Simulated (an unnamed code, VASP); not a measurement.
## Two plane-wave programs on TiPt3

```xyz
4
Lattice="3.8174 0.0000 0.0000 0.0000 3.8174 0.0000 0.0000 0.0000 3.8174" Properties=species:S:1:pos:R:3 pbc="T T T"
Pt    1.9087    1.9087    0.0000
Pt    1.9087    0.0000    1.9087
Pt    0.0000    1.9087    1.9087
Ti    0.0000    0.0000    0.0000
```

Alike in both runs: task single point; functional r2SCAN; k mesh 7 × 7 × 7; occupations fermi-dirac, width 0.05 eV; no spin polarisation.

|  | VASP | unnamed code |
| --- | --- | --- |
| version | VASP 6.6.1 | unnamed code |
| potentials or method | VASP PAW PBE potentials, release 64 (Pt, Ti_sv) | unnamed-code PAW |
| plane-wave cutoff (eV) | 520 | 500 |
| valence electrons in the cell | 42 | 66 |

|  | VASP | unnamed code | unnamed code less VASP |
| --- | --- | --- | --- |
| gap on the k mesh at the Fermi level (eV) | none | none | - |
| pressure (GPa) | 26.4 | 25.2 | -1.23 |

VASP's potentials were made for PBE, not for r2SCAN. A gap of «none» marks a metal or a gap that the smearing closes. VASP's potentials hold 42 valence electrons a cell and the unnamed code's 66, so a difference there can come from the potentials and not from the codes.

Neither program's run includes spin-orbit coupling.

Time and hardware:

- unnamed code: 3.2 s of wall time on 2 threads of an Arm Neoverse V2, started by `dft run input.yaml --threads 2 --pin off --max-ram 5632MiB --backend cpu --events-out ev --progress --plain --runs-dir out`.

Each time is that of a single run on a shared host, so it is rough. A time includes anything else that the run computed. The unnamed code was a development build. These times show the scale of the cost.
